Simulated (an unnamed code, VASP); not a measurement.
**One calculation of Te2Mo, two programs**

```xyz
6
Lattice="3.4924 0.0000 0.0000 -1.7462 3.0245 0.0000 0.0000 0.0000 24.1010" Properties=species:S:1:pos:R:3 pbc="T T T"
Mo    1.7462    1.0082    3.4913
Mo    0.0000    2.0164   20.6097
Te    0.0000    2.0164    5.2933
Te    1.7462    1.0082   22.4166
Te    0.0000    2.0164    1.6844
Te    1.7462    1.0082   18.8078
```

Alike in both runs: functional PBEsol; k mesh 12 × 12 × 2; occupations gaussian, width 0.02 eV; no spin polarisation.

The unnamed code relaxed the structure, and its values are those at the end. VASP's run is a single point on that final structure, the one shown.

|  | VASP | unnamed code |
| --- | --- | --- |
| version | VASP 6.6.1 | unnamed code |
| potentials or method | VASP PAW PBE potentials, release 64 (Mo_sv, Te), cutoff 520 eV | scalar-relativistic, plane waves, PAW |
| valence electrons in the cell | 52 | 92 |

The unnamed code gave:

```
gap on the k mesh at the Fermi level (eV) : 1.02
least direct gap on the mesh (eV)         : 1.15
rms of the force components (eV/Å)        : 0.001
```

**Question.** Estimate VASP's values.

**Answer.** gap on the k mesh at the Fermi level (eV): 1.02; least direct gap on the mesh (eV): 1.15; rms of the force components (eV/Å): 0.013.

VASP's potentials were made for PBE, not for PBEsol. With one functional, cell and mesh, what is left measures potentials, basis and numerics. VASP's potentials hold 52 valence electrons a cell and the unnamed code's 92, so a difference there can come from the potentials and not from the codes.

Neither program's run includes spin-orbit coupling.

Cost of the runs:

- unnamed code: 105 s of wall time on 1 thread of an Arm Neoverse V2, started by `dft run input.yaml --threads 1 --pin off --max-ram 2560MiB --backend cpu --events-out ev --progress --plain --runs-dir out`.

Each time is that of a single run on a shared host, so it is rough. The unnamed code's time covers its whole relaxation, of 4 steps. The unnamed code was a development build.
